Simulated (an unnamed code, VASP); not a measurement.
## Two plane-wave programs on Li3Ta2O

```xyz
6
Lattice="4.6407 0.0000 0.0000 -2.3204 4.0190 0.0000 0.0000 0.0000 5.1962" Properties=species:S:1:pos:R:3 pbc="T T T"
Li   -1.1602    2.0095    0.0000
Li    2.3204    0.0000    0.0000
Li    1.1602    2.0095    0.0000
Ta    0.0000    2.6793    2.5981
Ta    2.3204    1.3397    2.5981
O     0.0000    0.0000    2.5981
```

Change from the starting cell: species swapped into the ScB2Ir3 type (P6/mmm, No. 191).

Alike in both runs: task single point; functional PBE; k mesh 6 × 6 × 4; occupations gaussian, width 0.1 eV; collinear spin.

|  | VASP | unnamed code |
| --- | --- | --- |
| version | VASP 6.6.1 | unnamed code |
| potentials or method | VASP PAW PBE potentials, release 64 (Li_sv, Ta_pv, O) | scalar-relativistic, plane waves, PAW |
| plane-wave cutoff (eV) | 750 | 420 |
| valence electrons in the cell | 37 | 41 |

|  | VASP | unnamed code | unnamed code less VASP |
| --- | --- | --- | --- |
| gap on the k mesh at the Fermi level (eV) | none | none | - |
| pressure (GPa) | 0.0 | 0.1 | +0.12 |
| traceless stress, the component that is largest in VASP (GPa) | -0.35 | -0.26 | +0.090 |
| net moment per atom (μB) | 0.00 | 0.00 | 0.000 |

A gap of «none» marks a metal or a gap that the smearing closes. VASP's potentials hold 37 valence electrons a cell and the unnamed code's 41, so a difference there can come from the potentials and not from the codes. The unnamed code's warnings: seeded moment not kept.

Spin-orbit coupling is off throughout.

Time and hardware:

|  | VASP | unnamed code |
| --- | --- | --- |
| wall time | not given | 24 s |
| run on | 1 core | 1 thread |
| processor | virtual AMD Turin | Arm Neoverse N1 |
| launch command | `mpirun -np 1 vasp_std > vasp.out` | `dft run input.yaml --threads 1 --pin off --max-ram 2560MiB --backend cpu --events-out ev --progress --plain --runs-dir out` |

Each time is that of a single run on a shared host, so it is rough. A run may also have computed things that aren't shown. The unnamed code was a development build.
